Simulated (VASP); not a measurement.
Input of a VASP 6.6.1 run:

The input INCAR:

```
SYSTEM = SiNi
  ALGO = Normal
  EDIFF = 1E-6
  ENCUT = 520
  GGA = PE
  ISIF = 2
  ISMEAR = -1
  LASPH = .TRUE.
  LCHARG = .TRUE.
  LELF = .TRUE.
  LREAL = .FALSE.
  LVHAR = .TRUE.
  LWAVE = .FALSE.
  NBANDS = 22
  NELM = 60
  PREC = Accurate
  SIGMA = 0.15
```

The input KPOINTS:

```
k-points
0
G
  14 12 10
  0 0 0
```

POSCAR

```
SiNi
1.0
    3.0430483306      0.0000000000      0.0000000000
    0.0000000000      3.2699282445      0.0000000000
    0.0000000000      0.0000000000      4.7133880864
Si Ni
2 2
Direct
    0.5000000000      0.5000000000      0.8431724050
    0.0000000000      0.0000000000      0.1568275950
    0.5000000000      0.5000000000      0.3421081897
    0.0000000000      0.0000000000      0.6578918103
```

Potentials or basis: VASP PAW PBE potentials, release 64 (Si, Ni).

Command:

```console
$ cat potpaw_PBE.64/Si/POTCAR potpaw_PBE.64/Ni/POTCAR > POTCAR
$ mpirun -np 1 vasp_std > vasp.out
```

Problem. What does it give for the pressure?

Solution. 0.1 GPa.

Problem. What does it give for the band gap on the k mesh?

Solution. Zero (bands 14 and 15 overlap by 2.50 eV).

Stress tensor (GPa, compression positive):
```
0.02 0.00 0.00
0.00 0.05 0.00
0.00 0.00 0.29
```

Spin polarisation is off, so any magnetic state and its effect on volume and gap are missing.

Cost: the PBE single point behind this (4 atoms in its input) took 4 min of wall time on one MPI rank of AMD EPYC 7R13 (Zen 3). The host was shared, so the time is rough.
